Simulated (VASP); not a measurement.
# TaN in VASP: a series of runs

Aim: see how the results for TaN move with the level of theory and the settings. Levels: PBE, LDA. Tasks: single point.

All numbers are computed with VASP 6.6.1; they aren't measurements. Logs are shortened: lines on timing, memory, paths and dates and some standing lists are left out, and cuts for length are marked.

## (1) The cell of the first run

The cell holds a slab with vacuum, 10 atoms: a = 3.069 Å, b = 3.069 Å, c = 24.680 Å, α = 90.00°, β = 90.00°, γ = 90.00°.

## (2) Single point, PBE

Contents of INCAR:

```
SYSTEM = TaN
PREC = Accurate
ENCUT = 520
EDIFF = 1E-6
ISMEAR = 0
SIGMA = 0.05
LREAL = .False.
LASPH = .True.
NELM = 120
ALGO = Normal
ISIF = 2
LWAVE = .False.
LCHARG = .False.
LDIPOL = .True.
IDIPOL = 3
DIPOL = 0.5 0.5 0.500
GGA = PE
NBANDS = 51
GGA_COMPAT = .False.
NELMDL = -8
```

Contents of KPOINTS:

```
Automatic mesh
0
Gamma
  12 12 1
  0 0 0
```

Contents of POSCAR:

```
TaN
1.0
    3.0688434303      0.0000000000      0.0000000000
    0.0000000000      3.0688434303      0.0000000000
    0.0000000000      0.0000000000     24.6800000000
Ta N
5 5
Direct
    0.0000000000      0.0000000000      0.3246716197
    0.5000000000      0.5000000000      0.4061139155
    0.0000000000      0.0000000000      0.5000000066
    0.5000000000      0.5000000000      0.5938860989
    0.0000000000      0.0000000000      0.6753283704
    0.5000000000      0.5000000000      0.3105257789
    0.0000000000      0.0000000000      0.4104838451
    0.5000000000      0.5000000000      0.5000000045
    0.0000000000      0.0000000000      0.5895161426
    0.5000000000      0.5000000000      0.6894742178
```

Potentials or basis: VASP PAW PBE potentials, release 64 (Ta_pv, N).

The run is started by

```bash
> cat potpaw_PBE.64/Ta_pv/POTCAR potpaw_PBE.64/N/POTCAR > POTCAR
> mpirun -np 1 vasp_std > vasp.out
```

OUTCAR:

```text
SYSTEM = TaN
   PREC = Accurate
   ENCUT = 520
   EDIFF = 1E-6
   ISMEAR = 0
   LREAL = .False.
   LASPH = .True.
   NELM = 120
   ISIF = 2
   GGA = PE
   NELMDL = -8

 ion  position               nearest neighbor table
   1  0.000  0.000  0.325-   7 2.12   6 2.20   6 2.20   6 2.20   6 2.20   2 2.96   2 2.96   2 2.96
                             2 2.96
   2  0.500  0.500  0.406-   7 2.17   7 2.17   7 2.17   7 2.17   8 2.32   6 2.36   1 2.96   1 2.96
                             1 2.96   1 2.96   3 3.17   3 3.17   3 3.17   3 3.17
   3  0.000  0.000  0.500-   8 2.17   8 2.17   8 2.17   8 2.17   9 2.21   7 2.21   2 3.17   2 3.17
                             2 3.17   2 3.17   4 3.17   4 3.17   4 3.17   4 3.17
   4  0.500  0.500  0.594-   9 2.17   9 2.17   9 2.17   9 2.17   8 2.32  10 2.36   5 2.96   5 2.96
                             5 2.96   5 2.96   3 3.17   3 3.17   3 3.17   3 3.17
   5  0.000  0.000  0.675-   9 2.12  10 2.20  10 2.20  10 2.20  10 2.20   4 2.96   4 2.96   4 2.96
                             4 2.96
   6  0.500  0.500  0.311-   1 2.20   1 2.20   1 2.20   1 2.20   2 2.36
   7  0.000  0.000  0.410-   1 2.12   2 2.17   2 2.17   2 2.17   2 2.17   3 2.21
   8  0.500  0.500  0.500-   3 2.17   3 2.17   3 2.17   3 2.17   2 2.32   4 2.32
   9  0.000  0.000  0.590-   5 2.12   4 2.17   4 2.17   4 2.17   4 2.17   3 2.21
  10  0.500  0.500  0.689-   5 2.20   5 2.20   5 2.20   5 2.20   4 2.36

  LATTYP: Found a simple tetragonal cell.
 ALAT       =     3.0688434303
 C/A-ratio  =     8.0421176774

  Lattice vectors:

 A1 = (   3.0688434303,   0.0000000000,   0.0000000000)
 A2 = (   0.0000000000,   3.0688434303,   0.0000000000)
 A3 = (   0.0000000000,   0.0000000000,  24.6800000000)

Analysis of symmetry for initial positions (statically):
=====================================================================
 Subroutine PRICEL returns:
 Original cell was already a primitive cell.

 Routine SETGRP: Setting up the symmetry group for a
 simple tetragonal supercell.

 Subroutine GETGRP returns: Found 16 space group operations
 (whereof 16 operations were pure point group operations)
 out of a pool of 16 trial point group operations.

The static configuration has the point symmetry D_4h.

Analysis of symmetry for dynamics (positions and initial velocities):
=====================================================================
 Subroutine PRICEL returns:
 Original cell was already a primitive cell.

 Routine SETGRP: Setting up the symmetry group for a
 simple tetragonal supercell.

 Subroutine GETGRP returns: Found 16 space group operations
 (whereof 16 operations were pure point group operations)
 out of a pool of 16 trial point group operations.

The dynamic configuration has the point symmetry D_4h.

 Subroutine INISYM returns: Found 16 space group operations
 (whereof 16 operations are pure point group operations),
 and found     1 'primitive' translations

----------------------------------------------------------------------------------------

                                     Primitive cell

  volume of cell :     232.4313

  direct lattice vectors                    reciprocal lattice vectors
     3.068843430  0.000000000  0.000000000     0.325855660  0.000000000  0.000000000
     0.000000000  3.068843430  0.000000000     0.000000000  0.325855660  0.000000000
     0.000000000  0.000000000 24.680000000     0.000000000  0.000000000  0.040518639

  length of vectors
     3.068843430  3.068843430 24.680000000     0.325855660  0.325855660  0.040518639

  position of ions in fractional coordinates (direct lattice)
     0.000000000  0.000000000  0.324671620
     0.500000000  0.500000000  0.406113916
     0.000000000  0.000000000  0.500000007
     0.500000000  0.500000000  0.593886099
     0.000000000  0.000000000  0.675328370
     0.500000000  0.500000000  0.310525779
     0.000000000  0.000000000  0.410483845
     0.500000000  0.500000000  0.500000005
     0.000000000  0.000000000  0.589516143
     0.500000000  0.500000000  0.689474218

  ion indices of the primitive-cell ions
   primitive index   ion index
                 1           1
                 2           2
                 3           3
                 4           4
                 5           5
                 6           6
                 7           7
                 8           8
                 9           9
                10          10

----------------------------------------------------------------------------------------

 KPOINTS: Automatic mesh

Automatic generation of k-mesh.
 Grid dimensions read from file:
 generate k-points for:   12   12    1

 Generating k-lattice:

  Cartesian coordinates                     Fractional coordinates (reciprocal lattice)
     0.027154638  0.000000000  0.000000000     0.083333333  0.000000000  0.000000000
     0.000000000  0.027154638  0.000000000     0.000000000  0.083333333  0.000000000
     0.000000000  0.000000000  0.040518639     0.000000000  0.000000000  1.000000000

  Length of vectors
     0.027154638  0.027154638  0.040518639

  Shift w.r.t. Gamma in fractional coordinates (k-lattice)
     0.000000000  0.000000000  0.000000000

 Subroutine IBZKPT returns following result:
 ===========================================

 Found     28 irreducible k-points:

 Following reciprocal coordinates:
            Coordinates               Weight
  0.000000  0.000000  0.000000      1.000000
  0.083333  0.000000  0.000000      4.000000
  0.166667  0.000000  0.000000      4.000000
  0.250000  0.000000  0.000000      4.000000
  0.333333  0.000000  0.000000      4.000000
  0.416667  0.000000  0.000000      4.000000
[... 16 lines left out ...]
  0.333333  0.333333  0.000000      4.000000
  0.416667  0.333333  0.000000      8.000000
 [... further k-points ...]
   k-points           NKPTS =     28   k-points in BZ     NKDIM =     28   number of bands    NBANDS=     51
   number of dos      NEDOS =    301   number of ions     NIONS =     10
   total plane-waves  NPLWV = 110592
   dimension x,y,z NGX =    24 NGY =   24 NGZ =  192
   dimension x,y,z NGXF=    48 NGYF=   48 NGZF=  384
   ions per type =               5   5
   NGX,Y,Z   is equivalent  to a cutoff of  13.00, 13.00, 12.93 a.u.
   NGXF,Y,Z  is equivalent  to a cutoff of  26.00, 26.00, 25.87 a.u.
 SYSTEM =  TaN
   PREC   = accura    normal or accurate (medium, high low for compatibility)
   ISTART =      0    job   : 0-new  1-cont  2-samecut
   ICHARG =      2    charge: 1-file 2-atom 10-const
   ISPIN  =      1    spin polarized calculation?
   LNONCOLLINEAR =      F non collinear calculations
   LSORBIT =      F    spin-orbit coupling
   LASPH  =      T    aspherical Exc in radial PAW
   ENCUT  =  520.0 eV  38.22 Ry    6.18 a.u.   5.71  5.71 45.89*2*pi/ulx,y,z
   NELM   =    120;   NELMIN=  2; NELMDL= -8     # of ELM steps
   EDIFF  = 0.1E-05   stopping-criterion for ELM
   LREAL  =      F    real-space projection
   EDIFFG = 0.1E-04   stopping-criterion for IOM
   NSW    =      0    number of steps for IOM
   IBRION =     -1    ionic relax: 0-MD 1-quasi-New 2-CG
   NFREE  =      0    steps in history (QN), initial steepest desc. (CG)
   ISIF   =      2    stress and relaxation
   ISYM   =      2    0-nonsym 1-usesym 2-fastsym
   POTIM  = 0.5000    time-step for ionic-motion
   TEBEG  =    0.0;   TEEND  =   0.0 temperature during run
   PSTRESS=    0.0 pullay stress
   NELECT =      80.0000    total number of electrons
   NUPDOWN=      -1.0000    fix difference up-down
   EMIN   =  10.00;   EMAX   =-10.00  energy-range for DOS
   EFERMI =   0.00;   METHOD = LEGACY
   ISMEAR =     0;   SIGMA  =   0.05  broadening in eV -4-tet -1-fermi 0-gaus
   EFERMI_NEDOS =   21; number of points for ismear=-14 and -15
   IALGO  =     38    algorithm
   IMIX   =      4    mixing-type and parameters
     AMIX     =   0.40;   BMIX     =  1.00
     AMIX_MAG =   1.60;   BMIX_MAG =  1.00
  volume/ion in A,a.u.               =      23.24       156.85
  Fermi-wavevector in a.u.,A,eV,Ry     =   1.147290  2.168064 17.909006  1.316275
  Thomas-Fermi vector in A             =   2.283971
   LORBIT       =      0    0 simple, 1 ext, 2 COOP (PROOUT), +10 PAW based schemes
   GGA     = PE    functional components
   LHFCALC =     F    Hartree Fock is set to
   AEXX    =    0.0000 exact exchange contribution
   IVDW    =     0    specifies the selected vdW correction
   LEPSILON=     F    determine dielectric tensor
   LRPA    =     F    only Hartree local field effects (RPA)
 non-spin polarized calculation
 Gauss-broadening in eV      SIGMA  =   0.05
  energy-cutoff  :      520.00
  volume of cell :      232.43
 maximum number of plane-waves:      6312
 NGX is ok and might be reduce to    24
   NGX = 11   NGY = 11   NGZ = 91

 dipolmoment           0.000000      0.000000      0.000000 electrons x Angstroem

 number of electron      80.0000014 magnetization

 dipolmoment           0.000000      0.000000     -0.000001 electrons x Angstroem

 Free energy of the ion-electron system (eV)
  ---------------------------------------------------
  ext. energy  EPLUGINS =         0.00000000
  ---------------------------------------------------
  free energy    TOTEN  =      -107.93111860 eV

  energy without entropy =     -107.92428717  energy(sigma->0) =     -107.92770288

 E-fermi :   2.5213     XC(G=0):  -6.9111

 val. band max:        2.5123211091   @ k =   0.1667   0.1667   0.0000
 cond. band min:       2.5362780953   @ k =   0.1667   0.0000   0.0000
 fundamental gap:      0.0239569862
 Fermi energy:         2.5213300323

 k-point     1 :       0.0000    0.0000    0.0000
  band No.  band energies     occupation
      1     -33.8777      2.00000
      2     -33.5984      2.00000
      3     -33.5528      2.00000
      4     -33.4773      2.00000
      5     -33.4773      2.00000
      6     -33.2083      2.00000
[... 43 lines left out ...]
     50       4.1687      0.00000
     51       4.3551      0.00000

 k-point     2 :       0.0833    0.0000    0.0000
  band No.  band energies     occupation
      1     -33.8714      2.00000
      2     -33.6117      2.00000
      3     -33.5628      2.00000
      4     -33.4990      2.00000
      5     -33.4717      2.00000
      6     -33.2617      2.00000
[... 43 lines left out ...]
     50       4.3717      0.00000
     51       4.5557      0.00000

 k-point     3 :       0.1667    0.0000    0.0000
  band No.  band energies     occupation
      1     -33.8587      2.00000
      2     -33.6765      2.00000
      3     -33.5936      2.00000
      4     -33.5397      2.00000
      5     -33.4563      2.00000
      6     -33.3798      2.00000
[... 43 lines left out ...]
     50       5.2570      0.00000
     51       5.3349      0.00000
[... 1027 lines left out ...]
 k-point    23 :       0.3333    0.3333    0.0000
  band No.  band energies     occupation
      1     -33.8306      2.00000
      2     -33.8064      2.00000
      3     -33.7902      2.00000
      4     -33.6366      2.00000
      5     -33.5907      2.00000
      6     -33.5672      2.00000
[... 43 lines left out ...]
     50       5.5913      0.00000
     51       5.6221      0.00000

 k-point    24 :       0.4167    0.3333    0.0000
  band No.  band energies     occupation
      1     -33.9027      2.00000
      2     -33.8147      2.00000
      3     -33.7873      2.00000
      4     -33.6437      2.00000
      5     -33.6175      2.00000
      6     -33.5987      2.00000
[... 43 lines left out ...]
     50       5.8688      0.00000
     51       5.9032      0.00000

 [... further k-points ...]

------------------------ aborting loop because EDIFF is reached ----------------------------------------

 vacuum level on the upper side and lower side of the slab       (xc-potential included)        -0.182        -0.182

  FORCE on cell =-STRESS in cart. coord.  units (eV):
  Direction    XX          YY          ZZ          XY          YZ          ZX
  --------------------------------------------------------------------------------------
  -------------------------------------------------------------------------------------
  Total        0.8160944      0.8160944      0.4319358      0.0000000      0.0000000      0.0000000
  in kB        5.6254382      5.6254382      2.9773862      0.0000000      0.0000000      0.0000000
  external PRESSURE =       4.7427542 kB  Pullay stress =       0.0000000 kB

 VOLUME and BASIS-vectors are now :
 -----------------------------------------------------------------------------
  energy-cutoff  :      520.00
  volume of cell :      232.43
      direct lattice vectors                 reciprocal lattice vectors
     3.068843430  0.000000000  0.000000000     0.325855660  0.000000000  0.000000000
     0.000000000  3.068843430  0.000000000     0.000000000  0.325855660  0.000000000
     0.000000000  0.000000000 24.680000000     0.000000000  0.000000000  0.040518639

 POSITION                                       TOTAL-FORCE (eV/Angst)
 -----------------------------------------------------------------------------------
      0.00000      0.00000      8.01290         0.000000      0.000000     -0.033777
      1.53442      1.53442     10.02289        -0.000000     -0.000000     -0.009374
      0.00000      0.00000     12.34000         0.000000      0.000000     -0.000000
      1.53442      1.53442     14.65711        -0.000000     -0.000000      0.009374
      0.00000      0.00000     16.66710         0.000000      0.000000      0.033777
      1.53442      1.53442      7.66378         0.000000     -0.000000     -0.021489
      0.00000      0.00000     10.13074         0.000000      0.000000      0.001939
      1.53442      1.53442     12.34000         0.000000      0.000000     -0.000000
      0.00000      0.00000     14.54926         0.000000      0.000000     -0.001939
      1.53442      1.53442     17.01622         0.000000     -0.000000      0.021489
 -----------------------------------------------------------------------------------
    total drift:                                0.000000     -0.000000     -0.000010

  FREE ENERGIE OF THE ION-ELECTRON SYSTEM (eV)
  ---------------------------------------------------
  free  energy   TOTEN  =      -107.9311186019 eV

  energy  without entropy=     -107.9242871676  energy(sigma->0) =     -107.92770288

 vacuum level on the upper side and lower side of the slab         5.618         5.618
```

It took 22 min on 1 thread of Oxide Virtual Turin-like, shared host; peak memory 0.43 GiB.

Results:

```
Free energy            : -107.9311 eV
Largest force          : 0.034 eV/Å
Band gap on the k mesh : zero (bands 40 and 41 overlap by 2.57 eV)
```

Forces on the atoms (eV/Å):
```
Ta   0.000  0.000 -0.034
Ta   0.000  0.000 -0.009
Ta   0.000  0.000  0.000
Ta   0.000  0.000  0.009
Ta   0.000  0.000  0.034
N    0.000  0.000 -0.021
N    0.000  0.000  0.002
N    0.000  0.000  0.000
N    0.000  0.000 -0.002
N    0.000  0.000  0.021
```

Caveat: spin-orbit coupling is left out, which moves the levels of the heavy elements.

(Continued in part 2 of 2.)

The gap in the log of VASP goes by the Fermi energy; the results here count the filled bands.